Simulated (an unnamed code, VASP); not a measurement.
## Sb: VASP beside the unnamed code

```
CELL_PARAMETERS angstrom
3.23900 0.00000 0.00000
0.00000 3.23900 0.00000
0.00000 0.00000 3.00200
ATOMIC_POSITIONS crystal
Sb 0.00000 0.00000 0.00000
```

Change from the starting cell: strain +0.025 along x and y, -0.050 along z, atoms carried along.

Alike in both runs: task single point; functional r2SCAN; k mesh 16 × 16 × 16; occupations gaussian, width 0.15 eV; no spin polarisation.

|  | VASP | unnamed code |
| --- | --- | --- |
| version | VASP 6.6.1 | unnamed code |
| potentials or method | VASP PAW PBE potentials, release 64 (Sb) | scalar-relativistic, plane waves, PAW |
| plane-wave cutoff (eV) | 520 | 500 |
| valence electrons in the cell | 5 | 15 |

```csv
,VASP,unnamed code,unnamed code less VASP
gap on the k mesh at the Fermi level (eV),none,none,-
pressure (GPa),-3.0,-3.0,0.00
"traceless stress, the component that is largest in VASP (GPa)",5.22,5.18,-0.036
```

VASP's potentials were made for PBE, not for r2SCAN. A gap of «none» marks a metal or a gap that the smearing closes. The functional is the same, so the differences come from potentials, cutoffs and numerics. VASP's potentials hold 5 valence electrons a cell and the unnamed code's 15, so a difference there can come from the potentials and not from the codes.

Neither program's run includes spin-orbit coupling.

How long it took:

- unnamed code: 13 s of wall time on 1 thread of a virtual AMD Turin (Zen 5), started by `dft run input.yaml --threads 1 --pin off --max-ram 2560MiB --backend cpu --events-out ev --progress --plain --runs-dir out`.

Each run was timed once on a shared host, so it is rough. A time includes anything else that the run computed. The unnamed code was a development build. These times show the scale of the cost.
